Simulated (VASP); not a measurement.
Write the native input for VASP 6.6.1 that does the following.

| Quantity | Value |
| --- | --- |
| Task | single point |
| Functional | PBE |
| Potentials or basis | VASP PAW PBE potentials, release 64 (Ti_sv, O) |
| Cutoff | 520 eV |
| k mesh | 10 × 10 × 10 |
| Occupations | gaussian, width 0.02 eV |
| Spin | no spin polarisation |
| Dipole correction | no |
| Further INCAR settings | ALGO = Normal; EDIFF = 1e-07; NBANDS = 33 |

The structure of TiO2 lies in POSCAR:

```
TiO2
1.0
   -1.8904859901      1.8904859901      4.7485490967
    1.8904859901     -1.8904859901      4.7485490967
    1.8904859901      1.8904859901     -4.7485490967
Ti O
2 4
Direct
    0.0000000000      0.0000000000      0.0000000000
    0.7500000000      0.2500000000      0.5000000000
    0.2090215998      0.2090215998      0.0000000000
    0.9590215998      0.4590215998      0.5000000000
    0.5409784002      0.0409784002      0.5000000000
    0.7909784002      0.7909784002      0.0000000000
```

These files were run (other wordings do the same):

INCAR

```
SYSTEM = TiO2
ALGO = Normal ; EDIFF = 1E-7
ENCUT = 520 ; GGA = PE
ISIF = 2 ; ISMEAR = 0
LASPH = .TRUE. ; LCHARG = .TRUE.
LELF = .TRUE. ; LREAL = .FALSE.
LVHAR = .TRUE. ; LWAVE = .FALSE.
NBANDS = 33 ; NELM = 100
PREC = Accurate ; SIGMA = 0.02
```

KPOINTS

```
k-points
0
G
  10 10 10
  0 0 0
```

Potentials or basis: VASP PAW PBE potentials, release 64 (Ti_sv, O).

The run is started by

```sh
$ cat potpaw_PBE.64/Ti_sv/POTCAR potpaw_PBE.64/O/POTCAR > POTCAR
$ mpirun -np 1 vasp_std > vasp.out
```

Results of the run:

```yaml
Pressure: 6.2 GPa
Largest_force: 0.022 eV/Å
Band_gap_on_the_k_mesh: 2.09 eV (least direct gap 2.45 eV)
```

Caveat: the cell stands under pressure.

It took 3.9 min on 1 thread of AMD EPYC 9R45 96-Core Processor (Zen 5) (shared host), peak memory 0.34 GiB.
